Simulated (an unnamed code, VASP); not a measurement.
Two plane-wave programs on SnTe

INCAR

```
SYSTEM = SnTe
PREC = Accurate ; ENCUT = 500
EDIFF = 1E-6 ; ISMEAR = 0
SIGMA = 0.03 ; LREAL = .False.
LASPH = .True. ; NELM = 120
ALGO = Normal ; ISIF = 2
LWAVE = .False. ; LCHARG = .True.
GGA = PS ; LELF = .True.
LVHAR = .True. ; NBANDS = 17
GGA_COMPAT = .False.
```

File KPOINTS:

```
regular mesh
0
Gamma
  10 10 10
  0 0 0
```

POSCAR

```
SnTe
1.0
    0.0000000000      3.2354125000      3.0775875000
    3.2354125000      0.0000000000      3.0775875000
    3.2354125000      3.2354125000      0.0000000000
Sn Te
1 1
Direct
    0.0000000000      0.0000000000      0.0000000000
    0.5000000000      0.5000000000      0.5000000000
```

Input for the unnamed code:

```yaml
crystal:
  lattice:
    - [0.0, 3.2354125, 3.0775875]
    - [3.2354125, 0.0, 3.0775875]
    - [3.2354125, 3.2354125, 0.0]
  atoms:
    - { symbol: Sn, position: [0.0, 0.0, 0.0] }
    - { symbol: Te, position: [0.5, 0.5, 0.5] }
basis:
  ecutwfc: 420
kpoints:
  mp_grid: { grid: [10, 10, 10] }
hamiltonian:
  xc: pbesol
scf:
  occupations: { method: gaussian, width: 0.03 }
output:
  forces: true
  stress: true
  eigenvalues: true
```

Change from the starting cell: strain +0.025 along x and y, -0.025 along z, atoms carried along.

Alike in both runs: task single point; functional PBEsol; k mesh 10 × 10 × 10; occupations gaussian, width 0.03 eV; no spin polarisation.

|  | VASP | unnamed code |
| --- | --- | --- |
| version | VASP 6.6.1 | unnamed code |
| potentials or method | VASP PAW PBE potentials, release 64 (Sn_d, Te) | scalar-relativistic, plane waves, PAW |
| plane-wave cutoff (eV) | 500 | 420 |
| valence electrons in the cell | 20 | 30 |

|  | VASP | unnamed code | unnamed code less VASP |
| --- | --- | --- | --- |
| gap on the k mesh at the Fermi level (eV) | 0.18 | 0.17 | -0.002 |
| least direct gap on the mesh (eV) | 0.18 | 0.17 | -0.002 |
| pressure (GPa) | -1.3 | -1.2 | +0.02 |
| traceless stress, the component that is largest in VASP (GPa) | 4.22 | 4.21 | -0.016 |

VASP's potentials were made for PBE, not for PBEsol. The functional is the same, so the differences come from potentials, cutoffs and numerics. VASP's potentials hold 20 valence electrons a cell and the unnamed code's 30, so a difference there can come from the potentials and not from the codes.

Neither program's run includes spin-orbit coupling.

Cost of the runs:

|  | unnamed code | VASP |
| --- | --- | --- |
| wall time | 5.8 s | not given |
| run on | 1 thread | 1 core |
| processor | Arm Neoverse V2 | AMD EPYC 9R45 (Zen 5) |
| launch command | `dft run input.yaml --threads 1 --pin off --max-ram 2560MiB --backend cpu --events-out ev --progress --plain --runs-dir out` | `mpirun -np 1 vasp_std > vasp.out` |

Each time is that of a single run on a shared host, so it is rough. A run may also have computed things that aren't shown. The unnamed code was a development build. These times show the scale of the cost.
